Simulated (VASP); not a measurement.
Set up this calculation in VASP 6.6.1, as the native input.

| Property | Result |
| --- | --- |
| Task | single point |
| Functional | PBEsol |
| Potentials or basis | VASP PAW PBE potentials, release 64 (H, C, Si, F) |
| Cutoff | 520 eV |
| k mesh | 2 × 2 × 1 |
| Occupations | fermi-dirac, width 0.05 eV |
| Spin | no spin polarisation |
| Dipole correction | no |
| Further INCAR settings | LREAL = Auto; ALGO = Normal; EDIFF = 1e-06; NBANDS = 84; NELMDL = -8 |

The structure of SiH10C20F4 lies in POSCAR:

```
SiH10C20F4
1.0
    5.0487420000      0.0000000000      0.0000000000
    0.0000000000      5.0487420000      0.0000000000
    0.0000000000      0.0000000000     16.8355610000
H C Si F
10 20 1 4
Direct
    0.4277869616      0.0000000000      0.0593980801
    0.0722132365      0.0000000000      0.0593980801
    0.9277869616      0.0000000000      0.0593980801
    0.5722132365      0.0000000000      0.0593980801
    0.4277869616      0.5000000000      0.0593980801
    0.0722132365      0.5000000000      0.0593980801
    0.9277869616      0.5000000000      0.0593980801
    0.5722132365      0.5000000000      0.0593980801
    0.2500000990      0.4791181645      0.3466211194
    0.7500000990      0.4791181645      0.3466211194
    0.2500000990      0.0000000000      0.0970980415
    0.7500000990      0.0000000000      0.0970980415
    0.2500000990      0.5000000000      0.0970980415
    0.7500000990      0.5000000000      0.0970980415
    0.2500000990      0.2500000990      0.1501108279
    0.7500000990      0.2500000990      0.1501108279
    0.2500000990      0.7500000990      0.1501108279
    0.7500000990      0.7500000990      0.1501108279
    0.0000000000      0.2500000990      0.2031236144
    0.5000000000      0.2500000990      0.2031236144
    0.0000000000      0.7500000990      0.2031236144
    0.5000000000      0.7500000990      0.2031236144
    0.0000000000      0.0000000000      0.2561364008
    0.5000000000      0.0000000000      0.2561364008
    0.0000000000      0.5000000000      0.2561364008
    0.5000000000      0.5000000000      0.2561364008
    0.2500000990      0.0969069127      0.3067732640
    0.7500000990      0.0969069127      0.3067732640
    0.2500000990      0.4030930873      0.2853899552
    0.7500000990      0.4030930873      0.2853899552
    0.2500000990      0.2500000990      0.4101770651
    0.4166667657     -0.3149523188      0.3282077146
   -0.0392452219      0.2170043547      0.4529127957
    0.4232484052      0.0160416199      0.4529127957
    0.2500000990      0.2500000990      0.5147176860
```

One way to write it, as run:

INCAR

```
  PREC = Accurate
  ENCUT = 520
  EDIFF = 1E-6
  ISMEAR = -1
  SIGMA = 0.05
  LREAL = Auto
  LASPH = T
  NELM = 120
  ALGO = Normal
  ISIF = 2
  LWAVE = F
  LCHARG = F
  GGA = PS
  NBANDS = 84
  GGA_COMPAT = F
  NELMDL = -8
```

KPOINTS

```
Automatic mesh
0
Gamma
  2 2 1
```

Potentials or basis: VASP PAW PBE potentials, release 64 (H, C, Si, F).

The run is started by

```sh
$ cat potpaw_PBE.64/H/POTCAR potpaw_PBE.64/C/POTCAR potpaw_PBE.64/Si/POTCAR potpaw_PBE.64/F/POTCAR > POTCAR
$ mpirun -np 1 vasp_std > vasp.out
```

It gave:

| Property | Result |
| --- | --- |
| Largest force | 10.885 eV/Å |
| Band gap on the k mesh | 0.01 eV |

Caveat: the k points lie up to 0.62 Å⁻¹ apart; the smearing spreads over this small gap; there is no dipole correction, which matters where the two faces differ; the PAW data sets were made with another functional, which shifts forces and pressure a little.

Wall time 8.7 min on 1 thread of AMD EPYC 7R43 64-Core Processor (Zen 3) (shared host), peak memory 0.45 GiB.
